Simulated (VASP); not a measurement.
# TaO (P6/mmm) in VASP: a series of runs, part 2 of 2

VASP 6.6.1.

### Step 3. Single point, r2SCAN0

File POSCAR:

```
TaO
1.0
    3.0661100000      0.0000000000      0.0000000000
   -1.5330600000      2.6553300000      0.0000000000
    0.0000000000      0.0000000000      3.8550200000
Ta O
1 1
Direct
    0.0000000000      0.0000000000      0.5000000000
    0.0000000000      0.0000000000      0.0000000000
```

File INCAR.step1:

```
SYSTEM = TaO
PREC = Accurate ; ENCUT = 580
EDIFF = 1E-5 ; ISMEAR = -1
SIGMA = 0.05 ; LREAL = .False.
LASPH = .True. ; NELM = 120
ALGO = Normal ; ISIF = 2
LWAVE = .True. ; LCHARG = .False.
NBANDS = 16 ; GGA = PE
GGA_COMPAT = .False.
```

File INCAR.step2:

```
SYSTEM = TaO
PREC = Accurate ; ENCUT = 580
EDIFF = 1E-6 ; ISMEAR = -1
SIGMA = 0.05 ; LREAL = .False.
LASPH = .True. ; NELM = 120
ALGO = Normal ; ISIF = 2
LWAVE = .False. ; LCHARG = .False.
METAGGA = R2SCAN ; LHFCALC = .True.
AEXX = 0.25 ; LMIXTAU = .True.
PRECFOCK = Normal ; NBANDS = 16
ISTART = 1 ; GGA_COMPAT = .False.
```

File KPOINTS:

```
regular mesh
0
Gamma
  5 5 4
  0 0 0
```

Potentials or basis: VASP PAW PBE potentials, release 64 (Ta_pv, O).

Started as:

```bash
cat potpaw_PBE.64/Ta_pv/POTCAR potpaw_PBE.64/O/POTCAR > POTCAR
cp INCAR.step1 INCAR
mpirun -np 1 vasp_std > vasp.out
cp INCAR.step2 INCAR
mpirun -np 1 vasp_std > vasp.out
```

OUTCAR:

```text
SYSTEM = TaO
   PREC = Accurate
   ENCUT = 580
   EDIFF = 1E-6
   ISMEAR = -1
   LREAL = .False.
   LASPH = .True.
   NELM = 120
   ISIF = 2
   METAGGA = R2SCAN
   LHFCALC = .True.
   AEXX = 0.25
   PRECFOCK = Normal
   ISTART = 1

 ion  position               nearest neighbor table
   1  0.000  0.000  0.500-   2 1.93   2 1.93
   2  0.000  0.000  0.000-   1 1.93   1 1.93

  LATTYP: Found a hexagonal cell.
 ALAT       =     3.0661100000
 C/A-ratio  =     1.2572999664

  Lattice vectors:

 A1 = (   3.0661100000,   0.0000000000,   0.0000000000)
 A2 = (  -1.5330600000,   2.6553300000,   0.0000000000)
 A3 = (   0.0000000000,   0.0000000000,   3.8550200000)

Analysis of symmetry for initial positions (statically):
=====================================================================
 Subroutine PRICEL returns:
 Original cell was already a primitive cell.

 Routine SETGRP: Setting up the symmetry group for a
 hexagonal supercell.

 Subroutine GETGRP returns: Found 24 space group operations
 (whereof 24 operations were pure point group operations)
 out of a pool of 24 trial point group operations.

The static configuration has the point symmetry D_6h.

Analysis of symmetry for dynamics (positions and initial velocities):
=====================================================================
 Subroutine PRICEL returns:
 Original cell was already a primitive cell.

 Routine SETGRP: Setting up the symmetry group for a
 hexagonal supercell.

 Subroutine GETGRP returns: Found 24 space group operations
 (whereof 24 operations were pure point group operations)
 out of a pool of 24 trial point group operations.

The dynamic configuration has the point symmetry D_6h.

 Subroutine INISYM returns: Found 24 space group operations
 (whereof 24 operations are pure point group operations),
 and found     1 'primitive' translations

----------------------------------------------------------------------------------------

                                     Primitive cell

  volume of cell :      31.3858

  direct lattice vectors                    reciprocal lattice vectors
     3.066110000  0.000000000  0.000000000     0.326146159  0.188301127  0.000000000
    -1.533060000  2.655330000  0.000000000     0.000000000  0.376601025  0.000000000
     0.000000000  0.000000000  3.855020000     0.000000000  0.000000000  0.259402026

  length of vectors
     3.066110000  3.066113235  3.855020000     0.376601423  0.376601025  0.259402026

  position of ions in fractional coordinates (direct lattice)
     0.000000000  0.000000000  0.500000000
     0.000000000  0.000000000  0.000000000

  ion indices of the primitive-cell ions
   primitive index   ion index
                 1           1
                 2           2

----------------------------------------------------------------------------------------

 KPOINTS: regular mesh

Automatic generation of k-mesh.
 Grid dimensions read from file:
 generate k-points for:    5    5    4

[... 26 lines left out ...]
  0.200000 -0.000000  0.250000     12.000000
  0.400000 -0.000000  0.250000     12.000000
  0.200000  0.200000  0.250000     12.000000
  0.400000  0.200000  0.250000     12.000000
  0.000000  0.000000  0.500000      1.000000
  0.200000 -0.000000  0.500000      6.000000
  0.400000 -0.000000  0.500000      6.000000
  0.200000  0.200000  0.500000      6.000000
  0.400000  0.200000  0.500000      6.000000
   k-points           NKPTS =     15   k-points in BZ     NKDIM =    100   number of bands    NBANDS=     16
   number of dos      NEDOS =    301   number of ions     NIONS =      2
   total plane-waves  NPLWV =  17280
   dimension x,y,z NGX =    24 NGY =   24 NGZ =   30
   dimension x,y,z NGXF=    48 NGYF=   48 NGZF=   60
   ions per type =               1   1
   NGX,Y,Z   is equivalent  to a cutoff of  13.01, 13.01, 12.94 a.u.
   NGXF,Y,Z  is equivalent  to a cutoff of  26.03, 26.03, 25.87 a.u.
 SYSTEM =  TaO
   PREC   = accura    normal or accurate (medium, high low for compatibility)
   ISTART =      1    job   : 0-new  1-cont  2-samecut
   ICHARG =      0    charge: 1-file 2-atom 10-const
   ISPIN  =      1    spin polarized calculation?
   LNONCOLLINEAR =      F non collinear calculations
   LSORBIT =      F    spin-orbit coupling
   LASPH  =      T    aspherical Exc in radial PAW
   ENCUT  =  580.0 eV  42.63 Ry    6.53 a.u.   6.02  6.02  7.57*2*pi/ulx,y,z
   NELM   =    120;   NELMIN=  2; NELMDL=  0     # of ELM steps
   EDIFF  = 0.1E-05   stopping-criterion for ELM
   LREAL  =      F    real-space projection
   EDIFFG = 0.1E-04   stopping-criterion for IOM
   NSW    =      0    number of steps for IOM
   IBRION =     -1    ionic relax: 0-MD 1-quasi-New 2-CG
   NFREE  =      0    steps in history (QN), initial steepest desc. (CG)
   ISIF   =      2    stress and relaxation
   ISYM   =      3    0-nonsym 1-usesym 2-fastsym
   POTIM  = 0.5000    time-step for ionic-motion
   TEBEG  =    0.0;   TEEND  =   0.0 temperature during run
   PSTRESS=    0.0 pullay stress
   NELECT =      17.0000    total number of electrons
   NUPDOWN=      -1.0000    fix difference up-down
   EMIN   =  10.00;   EMAX   =-10.00  energy-range for DOS
   EFERMI =   0.00;   METHOD = LEGACY
   ISMEAR =    -1;   SIGMA  =   0.05  broadening in eV -4-tet -1-fermi 0-gaus
   EFERMI_NEDOS =   21; number of points for ismear=-14 and -15
   IALGO  =     38    algorithm
   IMIX   =      1    mixing-type and parameters
     AMIX     =   0.40;   BMIX     =  1.00
     AMIX_MAG =   1.60;   BMIX_MAG =  1.00
  volume/ion in A,a.u.               =      15.69       105.90
  Fermi-wavevector in a.u.,A,eV,Ry     =   1.334484  2.521810 24.229918  1.780849
  Thomas-Fermi vector in A             =   2.463262
   LORBIT       =      0    0 simple, 1 ext, 2 COOP (PROOUT), +10 PAW based schemes
   METAGGA = R2SCAN    functional components
   LHFCALC =     T    Hartree Fock is set to
   PRECFOCK=normal    Normal, Fast or Accurate (Low or Medium for compatibility)
   ENCUT4O =  -1.0   cutoff for four orbital integrals eV
   NKREDX  =     1    reduce k-point grid by
   NKREDY  =     1    reduce k-point grid by
   NKREDZ  =     1    reduce k-point grid by
   AEXX    =    0.2500 exact exchange contribution
   HFSCREEN=    0.0000 screening length (either q_TF or 0.3 A-1)
   HFSCREENC=   0.0000 screening length for correlation (either q_TF or 0.3 A-1)
   ENCUTFOCK=  -1.0 apply spherical cutoff to Coloumb kernel
   IVDW    =     0    specifies the selected vdW correction
   LEPSILON=     F    determine dielectric tensor
   LRPA    =     F    only Hartree local field effects (RPA)
 non-spin polarized calculation
  energy-cutoff  :      580.00
  volume of cell :       31.39
 maximum number of plane-waves:      1014
  NGX = 20; NGY = 20; NGZ = 24

 number of electron      17.0000008 magnetization

 Free energy of the ion-electron system (eV)
  ---------------------------------------------------
  ext. energy  EPLUGINS =         0.00000000
  ---------------------------------------------------
  free energy    TOTEN  =       -54.12281105 eV

  energy without entropy =      -54.11896911  energy(sigma->0) =      -54.12089008

 E-fermi :   3.9359     XC(G=0):  -9.1325

 val. band max:        2.8387176036   @ k =   0.2000  -0.0000   0.5000
 cond. band min:       3.9706853176   @ k =   0.4000  -0.0000   0.0000
 fundamental gap:      1.1319677140
 Fermi energy:         3.9359229823

 k-point     1 :       0.0000    0.0000    0.0000
  band No.  band energies     occupation
      1     -35.4708      2.00000
      2     -34.7008      2.00000
      3     -34.7008      2.00000
      4     -19.7281      2.00000
      5      -3.2902      2.00000
      6      -1.7052      2.00000
[... 262 lines left out ...]
      3     -35.0028      2.00000
      4     -17.5037      2.00000
      5      -5.8872      2.00000
      6      -4.0457      2.00000
[... 8 lines left out ...]
     15      17.1456      0.00000
     16      18.5312      0.00000

------------------------ aborting loop because EDIFF is reached ----------------------------------------

  FORCE on cell =-STRESS in cart. coord.  units (eV):
  Direction    XX          YY          ZZ          XY          YZ          ZX
  --------------------------------------------------------------------------------------
  -------------------------------------------------------------------------------------
  Total       -0.8028394     -0.8028399     -2.9517934      0.0000015     -0.0000000      0.0000000
  in kB      -40.9832510    -40.9832772   -150.6827954      0.0000772     -0.0000000      0.0000000
  external PRESSURE =     -77.5497745 kB  Pullay stress =       0.0000000 kB

 VOLUME and BASIS-vectors are now :
 -----------------------------------------------------------------------------
  energy-cutoff  :      580.00
  volume of cell :       31.39
      direct lattice vectors                 reciprocal lattice vectors
     3.066110000  0.000000000  0.000000000     0.326146159  0.188301127  0.000000000
    -1.533060000  2.655330000  0.000000000     0.000000000  0.376601025  0.000000000
     0.000000000  0.000000000  3.855020000     0.000000000  0.000000000  0.259402026

 POSITION                                       TOTAL-FORCE (eV/Angst)
 -----------------------------------------------------------------------------------
      0.00000      0.00000      1.92751         0.000000      0.000000      0.000000
      0.00000      0.00000      0.00000        -0.000000      0.000000      0.000000
 -----------------------------------------------------------------------------------
    total drift:                               -0.000000     -0.000000      0.000000

  FREE ENERGIE OF THE ION-ELECTRON SYSTEM (eV)
  ---------------------------------------------------
  free  energy   TOTEN  =       -54.1228110516 eV

  energy  without entropy=      -54.1189691116  energy(sigma->0) =      -54.12089008
```

Wall time 22 min (1 thread of Oxide Virtual Turin-like, shared host); peak memory 0.14 GiB.

What came out:

```
Free energy            : -54.1228 eV
Pressure               : -7.8 GPa
Band gap on the k mesh : zero (an odd number of electrons rules out a gap without spin polarisation)
```

Caveat: the k points lie up to 0.47 Å⁻¹ apart, too coarse for converged energies and pressures of a metal; the PAW data sets were made with another functional, which shifts forces and pressure a little; spin-orbit coupling is left out, which moves the levels of the heavy elements; an odd number of electrons without spin polarisation forces a metal; a magnetic or distorted state may lie lower.

### Step 4. Single point, r2SCAN50

POSCAR is that of step 3.

File INCAR.step1:

```
SYSTEM = TaO
ALGO     = Normal         ! electronic algorithm
EDIFF    = 1E-5           ! SCF threshold, eV
ENCUT    = 580            ! plane-wave cutoff, eV
GGA      = PE             ! functional
GGA_COMPAT= .FALSE.      
ISIF     = 2              ! what is computed and relaxed
ISMEAR   = -1             ! smearing method
LASPH    = .TRUE.         ! aspherical terms in the spheres
LREAL    = .FALSE.        ! projectors in reciprocal space
LWAVE    = .TRUE.         ! write WAVECAR
NBANDS   = 16             ! bands
NELM     = 120            ! most SCF steps
PREC     = Accurate       ! precision mode
SIGMA    = 0.05           ! smearing width, eV
```

File INCAR.step2:

```
SYSTEM = TaO
AEXX     = 0.5            ! exact-exchange fraction
ALGO     = Normal         ! electronic algorithm
EDIFF    = 1E-6           ! SCF threshold, eV
ENCUT    = 580            ! plane-wave cutoff, eV
GGA_COMPAT= .FALSE.      
ISIF     = 2              ! what is computed and relaxed
ISMEAR   = -1             ! smearing method
ISTART   = 1            
LASPH    = .TRUE.         ! aspherical terms in the spheres
LCHARG   = .TRUE.         ! write CHGCAR
LELF     = .TRUE.         ! ELF
LHFCALC  = .TRUE.         ! exact exchange
LMIXTAU  = .TRUE.       
LREAL    = .FALSE.        ! projectors in reciprocal space
LVHAR    = .TRUE.       
LWAVE    = .FALSE.        ! write WAVECAR
METAGGA  = R2SCAN         ! meta-GGA
NBANDS   = 16             ! bands
NELM     = 120            ! most SCF steps
PREC     = Accurate       ! precision mode
PRECFOCK = Normal       
SIGMA    = 0.05           ! smearing width, eV
```

File KPOINTS:

```
k-points
0
G
  5 5 4
  0 0 0
```

Started as:

```bash
cat potpaw_PBE.64/Ta_pv/POTCAR potpaw_PBE.64/O/POTCAR > POTCAR
cp INCAR.step1 INCAR
mpirun -np 1 vasp_std > vasp.out
cp INCAR.step2 INCAR
mpirun -np 1 vasp_std > vasp.out
```

Wall time 23 min (1 thread of Oxide Virtual Turin-like, shared host); peak memory 0.14 GiB.

It converged, with:

- Free energy: -50.5972 eV
- Pressure: -11.8 GPa
- Band gap on the k mesh: zero (an odd number of electrons rules out a gap without spin polarisation)

Stress tensor (GPa, compression positive):
```
 -6.17   0.00   0.00
  0.00  -6.17   0.00
  0.00   0.00 -23.00
```

Levels at points of the mesh, in eV from the Fermi level:
```
           k point  band 6  band 7  band 8  band 9  band 10  band 11
(0.00, 0.00, 0.00)   -7.69   -5.99   -5.99    0.35     0.35     4.56
(0.00, 0.00, 0.50)   -8.69   -7.20   -7.20    0.47     0.47     4.94
```

Caveat: the k points lie up to 0.47 Å⁻¹ apart, too coarse for converged energies and pressures of a metal; the PAW data sets were made with another functional, which shifts forces and pressure a little; spin-orbit coupling is left out, which moves the levels of the heavy elements; an odd number of electrons without spin polarisation forces a metal; a magnetic or distorted state may lie lower.

### Step 5. Single point, HF

POSCAR is that of step 4.

File INCAR.step1:

```
ALGO = Normal
EDIFF = 1E-5
ENCUT = 520
GGA = PE
GGA_COMPAT = F
ISIF = 2
ISMEAR = -1
LASPH = T
LREAL = F
LWAVE = T
NBANDS = 16
NELM = 120
PREC = Accurate
SIGMA = 0.05
```

File INCAR.step2:

```
AEXX = 1.0
AGGAC = 0.0
ALDAC = 0.0
ALGO = Normal
EDIFF = 1E-6
ENCUT = 520
GGA = PE
GGA_COMPAT = F
ISIF = 2
ISMEAR = -1
ISTART = 1
LASPH = T
LCHARG = T
LELF = T
LHFCALC = T
LREAL = F
LVHAR = T
LWAVE = F
NBANDS = 16
NELM = 120
PREC = Accurate
PRECFOCK = Normal
SIGMA = 0.05
```

File KPOINTS:

```
k-points
0
Gamma
  5 5 4
```

Started as:

```bash
cat potpaw_PBE.64/Ta_pv/POTCAR potpaw_PBE.64/O/POTCAR > POTCAR
cp INCAR.step1 INCAR
mpirun -np 1 vasp_std > vasp.out
cp INCAR.step2 INCAR
mpirun -np 1 vasp_std > vasp.out
```

Run time: 25 min. Hardware: 1 thread of Oxide Virtual Turin-like, shared host; peak memory 0.13 GiB.

Results (log left out):

| Property | Result |
| --- | --- |
| Free energy | -39.1174 eV |
| Pressure | -3.8 GPa |
| Band gap on the k mesh | zero (an odd number of electrons rules out a gap without spin polarisation) |

Stress tensor (GPa, compression positive):
```
  2.00   0.00   0.00
  0.00   2.00   0.00
  0.00   0.00 -15.53
```

Levels at points of the mesh, in eV from the Fermi level:
| k point | band 5 | band 6 | band 7 | band 8 | band 9 | band 10 | band 11 | band 12 |
| --- | --- | --- | --- | --- | --- | --- | --- | --- |
| (0.00, 0.00, 0.00) | -11.60 | -10.84 | -8.82 | -8.82 | 1.27 | 1.27 | 7.10 | 7.10 |
| (0.00, 0.00, 0.50) | -16.17 | -11.24 | -10.07 | -10.07 | 1.40 | 1.40 | 6.93 | 10.28 |

Caveat: the k points lie up to 0.47 Å⁻¹ apart, too coarse for converged energies and pressures of a metal; the PAW data sets were made with another functional, which shifts forces and pressure a little; spin-orbit coupling is left out, which moves the levels of the heavy elements; an odd number of electrons without spin polarisation forces a metal; a magnetic or distorted state may lie lower.

### Step 6. The runs side by side

```csv
level,potentials or basis,k mesh,cutoff (eV),grid for exact exchange (PRECFOCK),share of exact exchange,gap on the mesh (eV),pressure (GPa)
PBE,"VASP PAW PBE potentials, release 64 (Ta_sv_GW, O)",6 × 6 × 4,700,-,-,none,-1.8
r2SCAN0,"VASP PAW PBE potentials, release 64 (Ta_pv, O)",5 × 5 × 4,580,Normal,0.25,none,-7.8
r2SCAN50,"VASP PAW PBE potentials, release 64 (Ta_pv, O)",5 × 5 × 4,580,Normal,0.5,none,-11.8
HF,"VASP PAW PBE potentials, release 64 (Ta_pv, O)",5 × 5 × 4,520,Normal,1,none,-3.8
```

Alike in all rows: task single point; no spin polarisation; cell as given; smearing fermi-dirac 0.05 eV.

Caveats: all runs use coarse meshes; spin-orbit coupling is left out, which moves the levels of the heavy elements; an odd number of electrons without spin polarisation forces a metal; a magnetic or distorted state may lie lower; the PAW data sets were made with another functional, which shifts forces and pressure a little (at least some runs).

Total energies depend on the potentials used, so only differences within one code and one set of settings carry meaning.

The gap in the log of VASP goes by the Fermi energy; the results here count the filled bands.